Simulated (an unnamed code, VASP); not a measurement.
# BeS in VASP and in the unnamed code

POSCAR

```
BeS
1.0
    0.0000000000      2.4250000000      2.4250000000
    2.4250000000      0.0000000000      2.4250000000
    2.4250000000      2.4250000000      0.0000000000
S Be
1 1
Direct
    0.7500000000      0.7500000000      0.7500000000
    0.0000000000      0.0000000000      0.0000000000
```

The input INCAR.step1:

```
  PREC = Accurate
  ENCUT = 600
  EDIFF = 1E-5
  ISMEAR = -1
  SIGMA = 0.05
  LREAL = False
  LASPH = True
  NELM = 100
  ALGO = Normal
  LWAVE = True
  LCHARG = False
  GGA = PE
  NBANDS = 11
```

The input INCAR.step2:

```
  PREC = Accurate
  ENCUT = 600
  EDIFF = 1E-6
  ISMEAR = -1
  SIGMA = 0.05
  LREAL = False
  LASPH = True
  NELM = 100
  ALGO = Normal
  ISIF = 3
  LWAVE = False
  LCHARG = False
  GGA = PE
  LHFCALC = True
  AEXX = 1.0
  ALDAC = 0.0
  AGGAC = 0.0
  PRECFOCK = Normal
  IBRION = 2
  NSW = 60
  EDIFFG = -0.01
  ISTART = 1
```

KPOINTS

```
Automatic mesh
0
Gamma
  5 5 5
```

The input input:

```
crystal:
  lattice:
    - [0.0, 2.425, 2.425]
    - [2.425, 0.0, 2.425]
    - [2.425, 2.425, 0.0]
  atoms:
    - { symbol: S, position: [0.75, 0.75, 0.75] }
    - { symbol: Be, position: [0.0, 0.0, 0.0] }
hamiltonian:
  xc: hf
  pseudopotentials: { kind: paw }
kpoints:
  mp_grid: { grid: [5, 5, 5] }
scf:
  occupations: { method: fermi_dirac, width: 0.05 }
output:
  forces: true
  stress: true
  eigenvalues: true
relax:
  f_tol: 0.01
  max_steps: 40
  cell: { stress_tol: 0.05 }
```

Alike in both runs: task relaxation of cell and atoms; functional HF; k mesh 5 × 5 × 5; occupations fermi-dirac, width 0.05 eV; no spin polarisation.

```csv
,VASP,unnamed code
version,VASP 6.6.1,unnamed code
potentials or method,"VASP PAW PBE potentials, release 64 (S, Be)",unnamed-code PAW
plane-wave cutoff (eV),600,420
valence electrons in the cell,8,8
```

```csv
,VASP,unnamed code,unnamed code less VASP
"gap on the k mesh at the Fermi level, each at its own relaxed structure (eV)",10.96,10.92,-0.038
relaxed volume (Å³/atom),15.00,15.13,+0.125
relaxed length of the cell vector where the two differ most in proportion (Å),3.488,3.498,+0.0097
```

VASP's potentials were made for PBE, not for HF.

The k mesh is coarse, so the values compare programs but aren't converged. Noted on the unnamed code's run: odd divisions of the mesh miss points on the zone boundary, where band edges often lie, so the gap on the mesh can be too wide; the plane-wave basis is chosen anew once the cell has moved, so the energies of steps on either side of that aren't comparable.

Run times:

|  | VASP | unnamed code |
| --- | --- | --- |
| wall time | not given | 29 s |
| run on | 1 core | 2 threads |
| processor | Intel Xeon Platinum 8259CL (Skylake/Cascade Lake) | AMD EPYC 7R13 (Zen 3) |
| GPUs | none | 1 NVIDIA H100 GPU |
| launch command | `mpirun -np 1 vasp_std > vasp.out` | not recorded |

Each run was timed once on a shared host, so it is rough. The unnamed code's time covers its whole relaxation, of 5 steps. The unnamed code was a development build.
